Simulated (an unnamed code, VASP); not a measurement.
# Two plane-wave programs on WF3

```
W F
1.0
     1.98097    1.14372    2.97537
    -1.98097    1.14372    2.97537
     0.00000   -2.28743    2.97537
W F
1 3
Direct
  0.50000 0.50000 0.50000
  0.00000 0.00000 0.00000
  0.26204 0.26204 0.26204
  0.73796 0.73796 0.73796
```

Alike in both runs: functional PBE; k mesh 5 × 5 × 5; occupations gaussian, width 0.2 eV; no spin polarisation.

The unnamed code relaxed the structure, and its values are those at the end. VASP's run is a single point on that final structure, the one shown.

|  | VASP | unnamed code |
| --- | --- | --- |
| version | VASP 6.6.1 | unnamed code |
| potentials or method | VASP PAW PBE potentials, release 64 (W_sv, F) | scalar-relativistic, plane waves, PAW |
| plane-wave cutoff (eV) | 600 | 420 |
| valence electrons in the cell | 35 | 35 |

The unnamed code gave:

```
gap on the k mesh at the Fermi level (eV) : none
pressure (GPa)                            : 0.3
rms of the force components (eV/Å)        : 0.003
```

**Question.** Estimate VASP's values.

**Answer.** gap on the k mesh at the Fermi level (eV): none; pressure (GPa): 0.5; rms of the force components (eV/Å): 0.028.

A gap of «none» marks a metal or a gap that the smearing closes.

The k mesh is coarse, so the values compare programs but aren't converged. Spin-orbit coupling is off throughout.

How long it took:

- unnamed code: 7.2 s of wall time on 1 thread of an Intel Xeon 6975P-C (Granite Rapids), started by `dft run input.yaml --threads 1 --pin off --max-ram 2560MiB --backend cpu --events-out ev --progress --plain --runs-dir out`.

Each time is that of a single run on a host shared with other jobs, which can slow it. The unnamed code's time covers its whole relaxation, of 9 steps. The unnamed code was a development build. These times show the scale of the cost.
